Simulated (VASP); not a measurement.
# P3N (Pm-3m) in VASP: further runs, part 2 of 2

VASP 6.6.1. The steps go on from the part before.

### 3 Relaxation of cell and atoms, PBE, collinear spin, ferromagnetic start

INCAR reads:

```
SYSTEM = P3N
  PREC = Accurate
  ENCUT = 600
  EDIFF = 1E-7
  ISMEAR = 0
  SIGMA = 0.1
  LREAL = .False.
  LASPH = .True.
  NELM = 200
  ALGO = Normal
  ISIF = 3
  LWAVE = .False.
  LCHARG = .False.
  ISPIN = 2
  MAGMOM = 0 0 0 1
  LORBIT = 11
  GGA = PE
  IBRION = 2
  NSW = 90
  EDIFFG = -0.04
  GGA_COMPAT = .False.
  NELMIN = 4
```

KPOINTS reads:

```
Automatic mesh
0
Gamma
  4 4 4
  0 0 0
```

POSCAR reads:

```
P3N
1.0
    4.1023546900      0.0000000000      0.0000000000
    0.0000000000      4.1023546900      0.0000000000
    0.0000000000      0.0000000000      4.1023546900
P N
3 1
Direct
    0.5000000000      0.0000000000      0.5000000000
    0.0000000000      0.5000000000      0.5000000000
    0.5000000000      0.5000000000      0.0000000000
    0.0000000000      0.0000000000      0.0000000000
```

Potentials or basis: VASP PAW PBE potentials, release 64 (P, N).

Started as:

```
$ cat potpaw_PBE.64/P/POTCAR potpaw_PBE.64/N/POTCAR > POTCAR
$ mpirun -np 1 vasp_std > vasp.out
```

OUTCAR:

```text
SYSTEM = P3N
   PREC = Accurate
   ENCUT = 600
   EDIFF = 1E-7
   ISMEAR = 0
   LREAL = .False.
   LASPH = .True.
   NELM = 200
   ISIF = 3
   ISPIN = 2
   LORBIT = 11
   GGA = PE
   IBRION = 2
   NSW = 90
   EDIFFG = -0.04
   NELMIN = 4

 ion  position               nearest neighbor table
   1  0.500  0.000  0.500-   2 2.90   3 2.90   3 2.90   2 2.90   3 2.90   3 2.90   2 2.90   2 2.90

   2  0.000  0.500  0.500-   1 2.90   3 2.90   3 2.90   1 2.90   1 2.90   3 2.90   3 2.90   1 2.90

   3  0.500  0.500  0.000-   1 2.90   2 2.90   1 2.90   2 2.90   1 2.90   1 2.90   2 2.90   2 2.90

   4  0.000  0.000  0.000-

  LATTYP: Found a simple cubic cell.
 ALAT       =     4.1023546900

  Lattice vectors:

 A1 = (   4.1023546900,   0.0000000000,   0.0000000000)
 A2 = (   0.0000000000,   4.1023546900,   0.0000000000)
 A3 = (   0.0000000000,   0.0000000000,   4.1023546900)

Analysis of symmetry for initial positions (statically):
=====================================================================
 Subroutine PRICEL returns:
 Original cell was already a primitive cell.

 Routine SETGRP: Setting up the symmetry group for a
 simple cubic supercell.

 Subroutine GETGRP returns: Found 48 space group operations
 (whereof 48 operations were pure point group operations)
 out of a pool of 48 trial point group operations.

The static configuration has the point symmetry O_h .

Analysis of symmetry for dynamics (positions and initial velocities):
=====================================================================
 Subroutine PRICEL returns:
 Original cell was already a primitive cell.

 Routine SETGRP: Setting up the symmetry group for a
 simple cubic supercell.

 Subroutine GETGRP returns: Found 48 space group operations
 (whereof 48 operations were pure point group operations)
 out of a pool of 48 trial point group operations.

The dynamic configuration has the point symmetry O_h .

Analysis of structural, dynamic, and magnetic symmetry:
=====================================================================
 Subroutine PRICEL returns:
 Original cell was already a primitive cell.

 Routine SETGRP: Setting up the symmetry group for a
 simple cubic supercell.

 Subroutine GETGRP returns: Found 48 space group operations
 (whereof 48 operations were pure point group operations)
 out of a pool of 48 trial point group operations.

[... 147 lines left out ...]
  Total       -8.0152637     -8.0152637     -8.0152637      0.0000000     -0.0000000      0.0000000
  in kB     -186.0067805   -186.0067805   -186.0067805      0.0000000     -0.0000000      0.0000000
  external PRESSURE =    -186.0067805 kB  Pullay stress =       0.0000000 kB
[... 67 lines left out ...]
 number of electron      20.0000001 magnetization       0.0000004

 number of electron      20.0000001 magnetization      -0.0000000

 Free energy of the ion-electron system (eV)
  ---------------------------------------------------
  ext. energy  EPLUGINS =         0.00000000
  ---------------------------------------------------
  free energy    TOTEN  =       -18.08232952 eV

  energy without entropy =      -18.06163737  energy(sigma->0) =      -18.07198345

 E-fermi :   9.1528     XC(G=0): -11.6876

 val. band max:        9.1324955057   @ k =   0.2500   0.0000   0.0000
 cond. band min:       9.2630761493   @ k =   0.5000   0.5000   0.2500
 fundamental gap:      0.1305806436
 Fermi energy:         9.1527972014

 spin component 1

 k-point     1 :       0.0000    0.0000    0.0000
  band No.  band energies     occupation
      1      -7.9455      1.00000
      2      -2.0489      1.00000
      3       2.1674      1.00000
      4       2.1674      1.00000
      5       2.6601      1.00000
      6       2.6601      1.00000
      7       2.6601      1.00000
      8       8.8727      0.99996
      9       8.8727      0.99996
     10       8.8727      0.99996
     11      10.9407      0.00000
     12      10.9407      0.00000
     13      10.9407      0.00000
     14      12.6847      0.00000
[... 148 lines left out ...]
      1      -4.1880      1.00000
      2      -1.1210      1.00000
      3      -1.1210      1.00000
      4      -1.1210      1.00000
      5       0.2460      1.00000
      6       1.6126      1.00000
      7       1.6126      1.00000
      8       1.6126      1.00000
      9      11.1167      0.00000
     10      11.1167      0.00000
     11      11.1167      0.00000
     12      15.2436      0.00000
     13      15.2436      0.00000
     14      15.8231      0.00000
     15      15.8231      0.00000
 Fermi energy:         9.1527972014

 spin component 2

 k-point     1 :       0.0000    0.0000    0.0000
  band No.  band energies     occupation
      1      -7.9455      1.00000
      2      -2.0489      1.00000
      3       2.1674      1.00000
      4       2.1674      1.00000
      5       2.6601      1.00000
      6       2.6601      1.00000
      7       2.6601      1.00000
      8       8.8727      0.99996
      9       8.8727      0.99996
     10       8.8727      0.99996
     11      10.9407      0.00000
     12      10.9407      0.00000
     13      10.9407      0.00000
     14      12.6847      0.00000
[... 192 lines left out ...]
  FREE ENERGIE OF THE ION-ELECTRON SYSTEM (eV)
  ---------------------------------------------------
  free  energy   TOTEN  =       -18.0823295248 eV

  energy  without entropy=      -18.0616373666  energy(sigma->0) =      -18.07198345

 reached required accuracy - stopping structural energy minimisation

 total charge

# of ion       s       p       d       tot
------------------------------------------
    1        1.173   1.127   0.000   2.300
    2        1.173   1.127   0.000   2.300
    3        1.173   1.127   0.000   2.300
    4        1.373   1.996   0.000   3.369
--------------------------------------------------
tot          4.893   5.377   0.000  10.269

 magnetization (x)

# of ion       s       p       d       tot
------------------------------------------
    1       -0.000   0.000   0.000   0.000
    2       -0.000   0.000   0.000   0.000
    3       -0.000   0.000   0.000   0.000
    4       -0.000   0.000   0.000  -0.000
--------------------------------------------------
tot         -0.000   0.000   0.000  -0.000
```

OSZICAR:

```text
N       E                     dE             d eps       ncg     rms          rms(c)
DAV:   1     0.645917698796E+02    0.64592E+02   -0.91577E+03   600   0.127E+03
DAV:   2    -0.129595185385E+02   -0.77551E+02   -0.75302E+02   833   0.182E+02
[... 33 lines left out ...]
DAV:   3    -0.180828759241E+02    0.25923E-02   -0.10044E-02   742   0.612E-01    0.167E-01
DAV:   4    -0.180823242657E+02    0.55166E-03   -0.17989E-03   600   0.290E-01    0.482E-02
DAV:   5    -0.180823267163E+02   -0.24506E-05   -0.43330E-05   788   0.501E-02    0.275E-02
DAV:   6    -0.180823292398E+02   -0.25235E-05   -0.28178E-06   728   0.146E-02    0.421E-03
DAV:   7    -0.180823294757E+02   -0.23593E-06   -0.60376E-07   642   0.521E-03    0.123E-03
DAV:   8    -0.180823295248E+02   -0.49091E-07   -0.48726E-08   342   0.167E-03
   3 F= -.18082330E+02 E0= -.18071983E+02  d E =-.143100E+01  mag=     0.0000
```

It took 81 s on 1 thread of Intel Xeon (Emerald Rapids), shared host; peak memory 0.23 GiB.

What came out:

- Free energy: -18.0823 eV
- Relaxed volume: 12.59 Å³/atom
- Relaxed cell: a = 3.693 Å, b = 3.693 Å, c = 3.693 Å, α = 90.00°, β = 90.00°, γ = 90.00°
- Space group after relaxing (to 0.1 Å): Pm-3m (No. 221)
- Energy gained by relaxing: 357.8 meV/atom
- Ionic steps: 3
- Pressure after relaxing: -0.1 GPa
- Band gap on the k mesh: zero (filled and empty bands overlap)
- Net moment: 0.00 μB per cell
- Valence electrons inside the program's atomic spheres: P 2.30; N 3.37

Step by step:
| step | energy change (eV) | largest force (eV/Å) | pressure (GPa) | volume (Å³) |
| --- | --- | --- | --- | --- |
| 1 | 0.0000 | 0.0000 | -18.60 | 69.04 |
| 2 | -1.4287 | 0.0000 | -1.25 | 50.89 |
| 3 | -1.4310 | 0.0000 | -0.12 | 50.35 |

Final structure:
```
CELL_PARAMETERS angstrom
3.69270 0.00000 0.00000
0.00000 3.69270 0.00000
0.00000 0.00000 3.69270
ATOMIC_POSITIONS crystal
P 0.50000 0.00000 0.50000
P 0.00000 0.50000 0.50000
P 0.50000 0.50000 0.00000
N 0.00000 0.00000 0.00000
```

Levels at points of the mesh, in eV from the Fermi level:
Spin up:
```
           k point  band 8  band 9  band 10  band 11  band 12  band 13
(0.00, 0.00, 0.00)   -0.28   -0.28    -0.28     1.79     1.79     1.79
(0.50, 0.00, 0.00)   -4.04   -2.71    -1.42     1.50     1.67     1.67
(0.50, 0.50, 0.00)   -2.15   -2.15    -2.14    -1.36    -1.36     2.86
(0.50, 0.50, 0.50)   -7.54    1.96     1.96     1.96     6.09     6.09
```
Spin down:
```csv
k point,band 8,band 9,band 10,band 11,band 12,band 13
"(0.00, 0.00, 0.00)",-0.28,-0.28,-0.28,1.79,1.79,1.79
"(0.50, 0.00, 0.00)",-4.04,-2.71,-1.42,1.50,1.67,1.67
"(0.50, 0.50, 0.00)",-2.15,-2.15,-2.14,-1.36,-1.36,2.86
"(0.50, 0.50, 0.50)",-7.54,1.96,1.96,1.96,6.09,6.09
```

Caveat: the k points lie up to 0.43 Å⁻¹ apart in the final cell, too coarse for converged energies and pressures of a metal; the volume moved by over 15 % at a fixed basis, so the end points are rough.

### 4 Relaxation of cell and atoms, PBE

This run uses another cell than the first one, of 12.61 Å³/atom.

INCAR reads:

```
SYSTEM = P3N
ALGO     = Normal         ! electronic algorithm
EDIFF    = 1E-7           ! SCF threshold, eV
EDIFFG   = -0.04          ! ionic threshold
ENCUT    = 600            ! plane-wave cutoff, eV
GGA      = PE             ! functional
GGA_COMPAT= .FALSE.      
IBRION   = 2              ! ionic algorithm
ISIF     = 3              ! what is computed and relaxed
ISMEAR   = 0              ! smearing method
LASPH    = .TRUE.         ! aspherical terms in the spheres
LCHARG   = .FALSE.        ! write CHGCAR
LREAL    = .FALSE.        ! projectors in reciprocal space
LWAVE    = .FALSE.        ! write WAVECAR
NELM     = 120            ! most SCF steps
NELMIN   = 4            
NSW      = 90             ! ionic steps
PREC     = Accurate       ! precision mode
SIGMA    = 0.1            ! smearing width, eV
```

KPOINTS reads:

```
k-points
0
G
  6 6 6
  0 0 0
```

POSCAR reads:

```
P3N
1.0
    3.6948625498      0.0000000000      0.0000000000
    0.0000000000      3.6948625498      0.0000000000
    0.0000000000      0.0000000000      3.6948625498
P N
3 1
Direct
    0.5000000000      0.0000000000      0.5000000000
    0.0000000000      0.5000000000      0.5000000000
    0.5000000000      0.5000000000      0.0000000000
    0.0000000000      0.0000000000      0.0000000000
```

Started as:

```
$ cat potpaw_PBE.64/P/POTCAR potpaw_PBE.64/N/POTCAR > POTCAR
$ mpirun -np 1 vasp_std > vasp.out
```

It took 36 s on 1 thread of Intel Xeon (Emerald Rapids), shared host; peak memory 0.16 GiB.

The run converged. Its results:

- Free energy: -18.2125 eV
- Relaxed volume: 12.44 Å³/atom
- Relaxed cell: a = 3.678 Å, b = 3.678 Å, c = 3.678 Å, α = 90.00°, β = 90.00°, γ = 90.00°
- Space group after relaxing (to 0.1 Å): Pm-3m (No. 221)
- Energy gained by relaxing: 0.5 meV/atom
- Ionic steps: 2
- Pressure after relaxing: 0.3 GPa
- Band gap on the k mesh: zero (bands 10 and 11 overlap by 3.33 eV)

The path:
```csv
step,energy change (eV),largest force (eV/Å),pressure (GPa),volume (Å³)
1,0.0000,0.0000,-1.18,50.44
2,-0.0020,0.0000,0.26,49.77
```

Final structure:
```
P N
1.0
     3.67831    0.00000    0.00000
     0.00000    3.67831    0.00000
     0.00000    0.00000    3.67831
P N
3 1
Direct
  0.50000 0.00000 0.50000
  0.00000 0.50000 0.50000
  0.50000 0.50000 0.00000
  0.00000 0.00000 0.00000
```

Levels at points of the mesh, in eV from the Fermi level:
```csv
k point,band 8,band 9,band 10,band 11,band 12,band 13
"(0.00, 0.00, 0.00)",-0.42,-0.42,-0.42,1.69,1.69,1.69
"(0.50, 0.00, 0.00)",-4.26,-2.87,-1.59,1.43,1.54,1.54
"(0.50, 0.50, 0.00)",-2.30,-2.30,-2.18,-1.50,-1.50,2.76
"(0.50, 0.50, 0.50)",-7.78,1.83,1.83,1.83,6.14,6.14
```

### 5 Single point, PBE

This run uses another cell than the first one, of 12.44 Å³/atom.

INCAR reads:

```
ALGO     = Normal         # electronic algorithm
EDIFF    = 1E-6           # SCF threshold, eV
ENCUT    = 600            # plane-wave cutoff, eV
GGA      = PE             # functional
GGA_COMPAT= F            
ISIF     = 2              # what is computed and relaxed
ISMEAR   = 0              # smearing method
LASPH    = T              # aspherical terms in the spheres
LCHARG   = F              # write CHGCAR
LREAL    = F              # projectors in reciprocal space
LWAVE    = F              # write WAVECAR
NBANDS   = 18             # bands
NELM     = 120            # most SCF steps
PREC     = Accurate       # precision mode
SIGMA    = 0.1            # smearing width, eV
```

KPOINTS reads:

```
k-points
0
Gamma
  12 12 12
```

POSCAR reads:

```
P3N
1.0
    3.6780587417      0.0000000000      0.0000000000
    0.0000000000      3.6780587417      0.0000000000
    0.0000000000      0.0000000000      3.6780587417
P N
3 1
Direct
    0.5000000000      0.0000000000      0.5000000000
    0.0000000000      0.5000000000      0.5000000000
    0.5000000000      0.5000000000      0.0000000000
    0.0000000000      0.0000000000      0.0000000000
```

Started as:

```
$ cat potpaw_PBE.64/P/POTCAR potpaw_PBE.64/N/POTCAR > POTCAR
$ mpirun -np 1 vasp_std > vasp.out
```

It used 63 s of CPU time on 1 thread of Intel(R) Xeon(R) Processor (Emerald Rapids), with other jobs on the host.

The run converged. Its results:

| Item | Value |
| --- | --- |
| Free energy | -18.2702 eV |
| Pressure | -0.3 GPa |
| Band gap on the k mesh | zero (bands 10 and 11 overlap by 3.35 eV) |

Levels at points of the mesh, in eV from the Fermi level:
```csv
k point,band 6,band 7,band 8,band 9,band 10,band 11,band 12,band 13,band 14,band 15
"(0.00, 0.00, 0.00)",-6.70,-6.70,-0.43,-0.43,-0.43,1.68,1.68,1.68,3.42,5.78
"(0.50, 0.00, 0.00)",-4.47,-4.26,-4.26,-2.89,-1.60,1.41,1.54,1.54,2.19,3.95
"(0.50, 0.50, 0.00)",-2.65,-2.47,-2.30,-2.30,-2.22,-1.52,-1.52,2.76,2.76,5.36
"(0.50, 0.50, 0.50)",-7.79,-7.79,-7.79,1.83,1.83,1.83,6.09,6.09,6.64,6.64
```

### 6 Summary

| task | spin | cell | k mesh | gap on the mesh (eV) | pressure (GPa) | moment (μB) | relaxed volume (Å³/atom) |
| --- | --- | --- | --- | --- | --- | --- | --- |
| single point | collinear, ferromagnetic start | a = 4.102 Å, 4 atoms | 4 × 4 × 4 | none | -18.6 | 0.22 | - |
| relaxation of cell and atoms | collinear, ferromagnetic start | relaxed from a = 4.102 Å, 4 atoms | 4 × 4 × 4 | none | -0.1 | 0.00 | 12.59 |
| relaxation of cell and atoms | off | relaxed from a = 3.695 Å, 4 atoms | 6 × 6 × 6 | none | 0.3 | - | 12.44 |
| single point | off | a = 3.678 Å, 4 atoms | 12 × 12 × 12 | none | -0.3 | - | - |

Alike in all rows: level PBE; potentials or basis VASP PAW PBE potentials, release 64 (P, N); cutoff (eV) 600; smearing gaussian 0.1 eV.

Caveats: some runs use coarse meshes; a moment this small can come from the mesh or the smearing (at least some runs); the volume moved by over 15 % at a fixed basis, so the end points are rough (at least some runs).

Total energies depend on the potentials used, so only differences within one code and one set of settings carry meaning.

The gap in the log of VASP goes by the Fermi energy; the results here count the filled bands.